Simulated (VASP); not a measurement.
A run of VASP 6.6.1 is set up as follows.

The input INCAR:

```
SYSTEM = Hf6TaO16
PREC     = Accurate       ! precision mode
ENCUT    = 520            ! plane-wave cutoff, eV
EDIFF    = 1E-6           ! SCF threshold, eV
ISMEAR   = -1             ! smearing method
SIGMA    = 0.01           ! smearing width, eV
LREAL    = .False.        ! projectors in reciprocal space
LASPH    = .True.         ! aspherical terms in the spheres
NELM     = 120            ! most SCF steps
ALGO     = Normal         ! electronic algorithm
ISIF     = 2              ! what is computed and relaxed
LWAVE    = .False.        ! write WAVECAR
LCHARG   = .False.        ! write CHGCAR
GGA      = PE             ! functional
NELECT   = 170.0        
NBANDS   = 100            ! bands
GGA_COMPAT= .False.
```

KPOINTS

```
Automatic mesh
0
Gamma
  1 1 1
  0.25 0.25 0.25
```

Contents of POSCAR:

```
Hf6TaO16
1.0
    0.0000000000      5.0697034800      5.1017273300
    5.2943205200      0.0000000000      5.1017273300
    5.2943205200      5.0697034800      0.0000000000
Hf Ta O
6 1 16
Direct
    0.2504129515      0.0163088688      0.0204705440
    0.7803886616      0.9975703341      0.4626631313
    0.2251649244      0.0569079711      0.4878586310
    0.7155360963      0.5282357851     -0.0030127675
    0.2556522710      0.5144159326      0.4607904193
    0.7676536902      1.0107970998      0.9431286138
    0.7437642497      0.5298539937      0.5033025709
   -0.0117201928      0.2905302718      0.0772591343
    0.5476348439      0.8371778956      0.5226636502
    0.4487404644      0.4976868313      0.5951529351
    0.9146520159      0.9368042437      0.1656444988
    0.0839393478      0.4060054960      0.3721194748
    0.6259589767      0.8990654899      0.8263020932
    0.3671824234      0.6733382977      0.1195957501
    0.8300430259      0.1883487195      0.5646389368
    0.1296687867      0.8774228643      0.3980171047
    0.6935009855      0.3496990242      0.8607879450
    0.4180791515      0.0730066785      0.1408511708
    0.8993000383      0.6170997023      0.6298538916
    0.2423761322      0.1790029148      0.6982120144
    0.7401379849      0.6540725520      0.1954632823
    0.0837739849      0.8545999599      0.7908089207
    0.5598925957      0.2862188722      0.3175226255
```

Potentials or basis: VASP PAW PBE potentials, release 64 (Hf_pv, Ta_pv, O).

The run is started by

```bash
$ cat potpaw_PBE.64/Hf_pv/POTCAR potpaw_PBE.64/Ta_pv/POTCAR potpaw_PBE.64/O/POTCAR > POTCAR
$ mpirun -np 1 vasp_std > vasp.out
```

(1) What does it give for the largest force?

Results:

(1) 0.371 eV/Å.

Caveat: the cell carries a net charge on a neutralising background, which shifts energy and pressure.

Timing: the PBE single point behind this (23 atoms in its input) took 5.7 min on one MPI rank of Intel Xeon (Emerald Rapids). The host was shared with other jobs, which can slow a run.
